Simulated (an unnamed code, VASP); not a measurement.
Two plane-wave programs on TiSi

```
Ti Si
1.0
     2.76049    0.00000    0.00000
     0.00000    2.76049    0.00000
     0.00000    0.00000    3.81110
Ti Si
1 1
Direct
  0.50000 0.50000 0.50000
  0.00000 0.00000 0.00000
```

Alike in both runs: functional PBE; k mesh 6 × 6 × 6; occupations gaussian, width 0.1 eV; no spin polarisation.

The unnamed code relaxed the structure, and its values are those at the end. VASP's run is a single point on that final structure, the one shown.

|  | VASP | unnamed code |
| --- | --- | --- |
| version | VASP 6.6.1 | unnamed code |
| potentials or method | VASP PAW PBE potentials, release 64 (Ti_sv, Si), cutoff 520 eV | scalar-relativistic, plane waves, PAW |
| valence electrons in the cell | 16 | 16 |

|  | VASP | unnamed code | unnamed code less VASP |
| --- | --- | --- | --- |
| gap on the k mesh at the Fermi level (eV) | none | none | - |
| pressure (GPa) | -0.2 | -0.1 | +0.09 |

A gap of «none» marks a metal or a gap that the smearing closes.

The k mesh is coarse, so the values compare programs but aren't converged.

Cost of the runs:

|  | unnamed code | VASP |
| --- | --- | --- |
| wall time | 6.3 s | not given |
| run on | 1 thread | 1 core |
| processor | Intel Xeon Platinum 8488C (Sapphire Rapids) | Intel Xeon Platinum 8259CL (Skylake/Cascade Lake) |
| launch command | `dft run input.yaml --threads 1 --pin off --max-ram 2560MiB --backend cpu --events-out ev --progress --plain --runs-dir out` | `mpirun -np 1 vasp_std > vasp.out` |

Each time is that of a single run on a shared host, so it is rough. The unnamed code's time covers its whole relaxation, of 4 steps. The unnamed code was a development build.
